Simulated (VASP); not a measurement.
Input of a VASP 6.6.1 run:

File INCAR:

```
SYSTEM = ZrPb2O5
  PREC = Accurate
  ENCUT = 600
  EDIFF = 1E-6
  ISMEAR = 0
  SIGMA = 0.15
  LREAL = .FALSE.
  LASPH = .TRUE.
  NELM = 120
  ALGO = Normal
  ISIF = 2
  LWAVE = .FALSE.
  LCHARG = .TRUE.
  GGA = PE
  LELF = .TRUE.
  LVHAR = .TRUE.
  NBANDS = 45
  GGA_COMPAT = .FALSE.
```

Contents of KPOINTS:

```
Automatic mesh
0
G
  3 3 2
  0 0 0
```

POSCAR

```
ZrPb2O5
1.0
    3.9210877054      0.0000000023      0.0000000000
   -1.9605438547      3.3957615622      0.0000000000
    0.0000000000      0.0000000000      9.3401660524
Zr Pb O
1 2 5
Direct
    0.3333333333      0.6666666667      0.5000000000
    0.0000000000      0.0000000000      0.2104888302
    0.0000000000      0.0000000000      0.7895111698
    0.6666666667      0.3333333333      0.0817126272
    0.6666666667      0.3333333333      0.9182873728
    0.6666666667      0.3333333333      0.5792780652
    0.6666666667      0.3333333333      0.4207219348
    0.0000000000      0.0000000000      0.5000000000
```

Potentials or basis: VASP PAW PBE potentials, release 64 (Zr_sv, Pb_d, O).

Run with:

```console
$ cat potpaw_PBE.64/Zr_sv/POTCAR potpaw_PBE.64/Pb_d/POTCAR potpaw_PBE.64/O/POTCAR > POTCAR
$ mpirun -np 1 vasp_std > vasp.out
```

Task: Predict the largest force.

Result: 0.215 eV/Å.

Task: What does it give for the pressure?

Result: 0.2 GPa.

Stress tensor (GPa, compression positive):
```
-0.12  0.00  0.00
 0.00 -0.12  0.00
 0.00  0.00  0.77
```

Caveat: the k points lie up to 0.62 Å⁻¹ apart, too coarse for converged energies and pressures of a metal.

Run time: the PBE single point behind this (8 atoms in its input) took 85 s of wall time on one MPI rank of Intel Xeon 8481C. The host was shared with other jobs, which can slow a run.
